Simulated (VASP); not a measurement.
CaO, 2 atoms in the cell. Symmetry: Fm-3m, No. 225, cubic system. Conventional cell: a = 4.813 Å, b = 4.813 Å, c = 4.813 Å, α = 90.00°, β = 90.00°, γ = 90.00°. Ca (site symmetry m-3m) has 6 O at 2.41 Å within 3.2 Å. O (site symmetry m-3m) has 6 Ca at 2.41 Å within 3.2 Å. 

- Program: VASP 6.6.1
- Task: relaxation of cell and atoms
- Functional: PBE
- Potentials or basis: VASP PAW PBE potentials, release 64 (Ca_sv, O)
- Cutoff: 600 eV
- k mesh: 12 × 12 × 12
- Occupations: gaussian, width 0.02 eV
- Spin: no spin polarisation
- Target pressure: 35 GPa
- Dipole correction: no
- Further INCAR settings: ALGO = Normal; EDIFF = 1e-07; IBRION = 2; EDIFFG = -0.002; NSW = 100; ISIF = 3

Potentials or basis: VASP PAW PBE potentials, release 64 (Ca_sv, O).

The run is started by

```bash
$ cat potpaw_PBE.64/Ca_sv/POTCAR potpaw_PBE.64/O/POTCAR > POTCAR
$ mpirun -np 1 vasp_std > vasp.out
```

Hardware: 1 thread of Intel Xeon 8481C (shared host).

Question: Estimate the wall time of this run.

Answer: Run time: 3.2 min on 1 thread of Intel Xeon 8481C, with other jobs on the host, peak memory 0.19 GiB. Counts: scf iterations 72, k points 72, ion steps 7.
